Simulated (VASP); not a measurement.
# TePbS in VASP: notebook, part 2 of 2

VASP 6.6.1. The steps go on from the part before.

**4. Single point, PBE**

This run uses another cell than the first one.

File INCAR:

```
PREC = Accurate
ENCUT = 520
EDIFF = 1E-6
ISMEAR = -1
SIGMA = 0.02
LREAL = F
LASPH = T
NELM = 60
ALGO = Normal
ISIF = 2
LWAVE = F
LCHARG = F
LDIPOL = T
IDIPOL = 3
DIPOL = 0.5 0.5 0.282
GGA = PE
NBANDS = 20
```

File KPOINTS:

```
regular mesh
0
Gamma
  12 12 1
```

File POSCAR:

```
TePbS
1.0
    3.8355611543      0.0000000000      0.0000000000
   -1.9177805771      3.3216933974      0.0000000000
    0.0000000000      0.0000000000     31.8750476353
Pb S Te
1 1 1
Direct
    0.0000000000      0.0000000000      0.2916230196
    0.3333333333      0.6666666667      0.3388507150
    0.6666666667      0.3333333333      0.2165838230
```

Potentials or basis: VASP PAW PBE potentials, release 64 (Pb_d, S, Te).

The run is started by

```bash
> cat potpaw_PBE.64/Pb_d/POTCAR potpaw_PBE.64/S/POTCAR potpaw_PBE.64/Te/POTCAR > POTCAR
> mpirun -np 1 vasp_std > vasp.out
```

OUTCAR:

```text
PREC = Accurate
   ENCUT = 520
   EDIFF = 1E-6
   ISMEAR = -1
   LREAL = F
   LASPH = T
   NELM = 60
   ISIF = 2
   GGA = PE

 ion  position               nearest neighbor table
   1  0.000  0.000  0.292-   2 2.68   2 2.68   2 2.68   3 3.26   3 3.26   3 3.26
   2  0.333  0.667  0.339-   1 2.68   1 2.68   1 2.68
   3  0.667  0.333  0.217-   1 3.26   1 3.26   1 3.26

  LATTYP: Found a hexagonal cell.
 ALAT       =     3.8355611543
 C/A-ratio  =     8.3104000570

  Lattice vectors:

 A1 = (   3.8355611543,   0.0000000000,   0.0000000000)
 A2 = (  -1.9177805771,   3.3216933974,   0.0000000000)
 A3 = (   0.0000000000,   0.0000000000,  31.8750476353)

Analysis of symmetry for initial positions (statically):
=====================================================================
 Subroutine PRICEL returns:
 Original cell was already a primitive cell.

 Routine SETGRP: Setting up the symmetry group for a
 hexagonal supercell.

 Subroutine GETGRP returns: Found  6 space group operations
 (whereof  6 operations were pure point group operations)
 out of a pool of 24 trial point group operations.

The static configuration has the point symmetry C_3v.

Analysis of symmetry for dynamics (positions and initial velocities):
=====================================================================
 Subroutine PRICEL returns:
 Original cell was already a primitive cell.

 Routine SETGRP: Setting up the symmetry group for a
 hexagonal supercell.

 Subroutine GETGRP returns: Found  6 space group operations
 (whereof  6 operations were pure point group operations)
 out of a pool of 24 trial point group operations.

The dynamic configuration has the point symmetry C_3v.

 Subroutine INISYM returns: Found  6 space group operations
 (whereof  6 operations are pure point group operations),
 and found     1 'primitive' translations
[... 111 lines left out ...]
     AMIX_MAG =   1.60;   BMIX_MAG =  1.00
  volume/ion in A,a.u.               =     135.37       913.51
  Fermi-wavevector in a.u.,A,eV,Ry     =   0.654917  1.237613  5.835758  0.428916
  Thomas-Fermi vector in A             =   1.725627
   LORBIT       =      0    0 simple, 1 ext, 2 COOP (PROOUT), +10 PAW based schemes
   GGA     = PE    functional components
   LHFCALC =     F    Hartree Fock is set to
   AEXX    =    0.0000 exact exchange contribution
   IVDW    =     0    specifies the selected vdW correction
   LEPSILON=     F    determine dielectric tensor
   LRPA    =     F    only Hartree local field effects (RPA)
 non-spin polarized calculation
  energy-cutoff  :      520.00
  volume of cell :      406.11
 maximum number of plane-waves:     10992
 NGX is ok and might be reduce to    30
   NGX = 15   NGY = 15   NGZ =119

 dipolmoment           0.000000      0.000000     -0.002169 electrons x Angstroem

 number of electron      26.0000001 magnetization

 dipolmoment           0.000000      0.000000      0.049051 electrons x Angstroem

 Free energy of the ion-electron system (eV)
  ---------------------------------------------------
  ext. energy  EPLUGINS =         0.00000000
  ---------------------------------------------------
  free energy    TOTEN  =       -10.56732643 eV

  energy without entropy =      -10.56262570  energy(sigma->0) =      -10.56497606

 E-fermi :  -3.2897     XC(G=0):  -2.3930

 val. band max:       -3.2967471103   @ k =   0.3333   0.1667   0.0000
 cond. band min:      -3.2672127709   @ k =   0.4167   0.0000   0.0000
 fundamental gap:      0.0295343394
 Fermi energy:        -3.2896608520

 k-point     1 :       0.0000    0.0000    0.0000
  band No.  band energies     occupation
      1     -19.8497      2.00000
      2     -19.8497      2.00000
      3     -19.7974      2.00000
      4     -19.7412      2.00000
      5     -19.7412      2.00000
      6     -16.5895      2.00000
[... 426 lines left out ...]
     19       4.6433      0.00000
     20       5.0510      0.00000

------------------------ aborting loop because EDIFF is reached ----------------------------------------

 vacuum level on the upper side and lower side of the slab       (xc-potential included)         0.336        -0.349

  FORCE on cell =-STRESS in cart. coord.  units (eV):
  Direction    XX          YY          ZZ          XY          YZ          ZX
  --------------------------------------------------------------------------------------
  -------------------------------------------------------------------------------------
  Total        0.3840953      0.3840953      0.7127653      0.0000000      0.0000000     -0.0000000
  in kB        1.5153406      1.5153406      2.8120161      0.0000000      0.0000000     -0.0000000
  external PRESSURE =       1.9475658 kB  Pullay stress =       0.0000000 kB

 VOLUME and BASIS-vectors are now :
 -----------------------------------------------------------------------------
  energy-cutoff  :      520.00
  volume of cell :      406.11
      direct lattice vectors                 reciprocal lattice vectors
     3.835561154  0.000000000  0.000000000     0.260718044  0.150525633  0.000000000
    -1.917780577  3.321693397  0.000000000     0.000000000  0.301051265  0.000000000
     0.000000000  0.000000000 31.875047635     0.000000000  0.000000000  0.031372502

 POSITION                                       TOTAL-FORCE (eV/Angst)
 -----------------------------------------------------------------------------------
      0.00000      0.00000      9.29550         0.000000     -0.000000     -0.045726
     -0.00000      2.21446     10.80088         0.000000      0.000000      0.216823
      1.91778      1.10723      6.90362        -0.000000     -0.000000     -0.171097
 -----------------------------------------------------------------------------------
    total drift:                                0.000000     -0.000000      0.000195

  FREE ENERGIE OF THE ION-ELECTRON SYSTEM (eV)
  ---------------------------------------------------
  free  energy   TOTEN  =       -10.5673264283 eV

  energy  without entropy=      -10.5626257000  energy(sigma->0) =      -10.56497606

 vacuum level on the upper side and lower side of the slab         2.627         1.931
```

OSZICAR:

```text
N       E                     dE             d eps       ncg     rms          rms(c)
DAV:   1     0.210100484513E+03    0.21010E+03   -0.92994E+03   848   0.925E+02
DAV:   2     0.130223370754E+02   -0.19708E+03   -0.19202E+03  1036   0.240E+02
DAV:   3    -0.100642124086E+02   -0.23087E+02   -0.22928E+02  1004   0.941E+01
DAV:   4    -0.110054324004E+02   -0.94122E+00   -0.93695E+00  1068   0.262E+01
[... 15 lines left out ...]
DAV:  20    -0.105673198157E+02   -0.10229E-04   -0.96207E-07   728   0.580E-03    0.317E-03
DAV:  21    -0.105673214057E+02   -0.15900E-05   -0.19063E-07   744   0.262E-03    0.281E-03
DAV:  22    -0.105673238603E+02   -0.24546E-05   -0.95680E-08   712   0.166E-03    0.168E-03
DAV:  23    -0.105673260001E+02   -0.21398E-05   -0.68161E-08   736   0.203E-03    0.188E-03
DAV:  24    -0.105673264283E+02   -0.42820E-06   -0.10688E-08   688   0.713E-04
   1 F= -.10567326E+02 E0= -.10564976E+02  d E =-.470073E-02
```

Wall time 2.4 min (1 thread of AMD EPYC 9R45 (Zen 5), shared host); peak memory 0.57 GiB.

What came out:

```yaml
Free_energy: -10.5673 eV
Largest_force: 0.217 eV/Å
Band_gap_on_the_k_mesh: zero (bands 13 and 14 overlap by 1.48 eV)
```

Forces on the atoms (eV/Å):
```
Pb   0.000  0.000 -0.046
S    0.000  0.000  0.217
Te   0.000  0.000 -0.171
```

Caveat: spin-orbit coupling is left out, which moves the levels of the heavy elements.

**5. Single point, r2SCAN**

This run uses another cell than the first one.

POSCAR is that of step 4.

File INCAR.step1:

```
SYSTEM = TePbS
PREC = Accurate
ENCUT = 520
ISMEAR = -1
SIGMA = 0.02
LREAL = .False.
LASPH = .True.
NELM = 60
LDIPOL = .True.
IDIPOL = 3
DIPOL = 0.5 0.5 0.282
NBANDS = 20
GGA = PE
ALGO = Normal
EDIFF = 1E-4
LWAVE = .True.
LCHARG = .False.
```

File INCAR.step2:

```
SYSTEM = TePbS
PREC = Accurate
ENCUT = 520
EDIFF = 1E-6
ISMEAR = -1
SIGMA = 0.02
LREAL = .False.
LASPH = .True.
NELM = 60
ALGO = Normal
ISIF = 2
LWAVE = .False.
LCHARG = .False.
LDIPOL = .True.
IDIPOL = 3
DIPOL = 0.5 0.5 0.282
METAGGA = R2SCAN
LMIXTAU = .True.
NBANDS = 20
ISTART = 1
```

File KPOINTS:

```
regular mesh
0
Gamma
  12 12 1
  0 0 0
```

The run is started by

```bash
> cat potpaw_PBE.64/Pb_d/POTCAR potpaw_PBE.64/S/POTCAR potpaw_PBE.64/Te/POTCAR > POTCAR
> cp INCAR.step1 INCAR
> mpirun -np 1 vasp_std > vasp.out
> cp INCAR.step2 INCAR
> mpirun -np 1 vasp_std > vasp.out
```

It took 6.2 min on 1 thread of AMD EPYC 9R45 (Zen 5), shared host; peak memory 0.61 GiB.

Results (log left out):

| Property | Result |
| --- | --- |
| Free energy | -89.5473 eV |
| Largest force | 0.006 eV/Å |
| Band gap on the k mesh | zero (bands 13 and 14 overlap by 1.50 eV) |

Forces in eV/Å, atoms in the order of the input:
```
Pb   0.000  0.000 -0.001
S    0.000  0.000  0.006
Te   0.000  0.000 -0.005
```

Levels at points of the mesh, in eV from the Fermi level:
```tsv
k point	band 9	band 10	band 11	band 12	band 13	band 14	band 15	band 16	band 17	band 18
(0.00, 0.00, 0.00)	-2.27	-1.20	-1.20	0.21	1.13	1.13	3.82	5.01	5.01	5.32
(0.50, 0.00, 0.00)	-4.35	-2.91	-2.26	-1.72	-0.49	-0.06	3.39	4.11	5.14	5.58
```

Caveat: the PAW data sets were made with another functional, which shifts forces and pressure a little; spin-orbit coupling is left out, which moves the levels of the heavy elements.

**6. The runs side by side**

```tsv
task	level	cell	k mesh	cutoff (eV)	gap on the mesh (eV)	largest force (eV/Å)
single point	PBE	a = 3.835, b = 3.835, c = 30.353 Å, angles 90.0, 90.0, 120.0°, 3 atoms, atomic positions A	6 × 6 × 1	520	none	-
relaxation of cell and atoms	PBE	relaxed from a = 4.032, b = 4.032, c = 18.000 Å, angles 90.0, 90.0, 120.0°, 3 atoms, atomic positions B	6 × 6 × 1	600	none	-
single point	PBE	a = 3.836, b = 3.836, c = 31.875 Å, angles 90.0, 90.0, 120.0°, 3 atoms, atomic positions C	12 × 12 × 1	520	none	0.22
single point	r2SCAN	a = 3.836, b = 3.836, c = 31.875 Å, angles 90.0, 90.0, 120.0°, 3 atoms, atomic positions C	12 × 12 × 1	520	none	0.01
```

Alike in all rows: potentials or basis VASP PAW PBE potentials, release 64 (Pb_d, S, Te); no spin polarisation; smearing fermi-dirac 0.02 eV.

Caveats: spin-orbit coupling is left out, which moves the levels of the heavy elements; the relaxation moved the vacuum too, so the length across it says nothing of the material (at least some runs); the PAW data sets were made with another functional, which shifts forces and pressure a little (at least some runs).

Absolute energies hang on the potentials; compare differences alone.

The gap in the log of VASP goes by the Fermi energy; the results here count the filled bands.